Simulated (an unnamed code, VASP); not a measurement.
# Two plane-wave programs on Si2C3

```
CELL_PARAMETERS angstrom
2.76626 0.00000 0.00000
-1.38313 2.39565 0.00000
0.00000 0.00000 13.95936
ATOMIC_POSITIONS crystal
Si 0.66667 0.33333 0.81733
Si 0.66667 0.33333 0.00000
Si 0.66667 0.33333 0.18267
Si 0.33333 0.66667 0.50000
C 0.66667 0.33333 0.32297
C 0.66667 0.33333 0.67703
C 0.33333 0.66667 0.64433
C 0.33333 0.66667 0.87640
C 0.33333 0.66667 0.12360
C 0.33333 0.66667 0.35567
```

Alike in both runs: task single point; functional PBE; k mesh 6 × 6 × 2; occupations gaussian, width 0.1 eV; collinear spin.

```csv
,VASP,unnamed code
version,VASP 6.6.1,unnamed code
potentials or method,"VASP PAW PBE potentials, release 64 (Si, C)","scalar-relativistic, plane waves, PAW"
plane-wave cutoff (eV),520,420
valence electrons in the cell,40,40
```

|  | VASP | unnamed code | unnamed code less VASP |
| --- | --- | --- | --- |
| gap on the k mesh at the Fermi level (eV) | none | none | - |
| pressure (GPa) | 0.0 | 0.0 | 0.00 |
| traceless stress, the component that is largest in VASP (GPa) | -0.14 | 0.00 | +0.145 |
| rms of the force components (eV/Å) | 0.009 | 0.002 | -0.0065 |
| net moment per atom (μB) | 0.01 | 0.01 | -0.004 |

Atom by atom the forces differ by 0.008 eV/Å (rms over components). A gap of «none» marks a metal or a gap that the smearing closes. The unnamed code's warnings: seeded moment not kept.

The k mesh is coarse, so the values compare programs but aren't converged.

Cost of the runs:

|  | VASP | unnamed code |
| --- | --- | --- |
| wall time | not given | 24 s |
| run on | 1 core | 1 thread |
| processor | Intel Xeon Platinum 8375C (Ice Lake) | Intel Xeon at 2.7 GHz |
| launch command | `mpirun -np 1 vasp_std > vasp.out` | `dft run input.yaml --threads 1 --pin off --max-ram 2560MiB --backend cpu --events-out ev --progress --plain --runs-dir out` |

Each time is that of a single run on a shared host, so it is rough. A run may also have computed things that aren't shown. The unnamed code was a development build. These times show the scale of the cost.
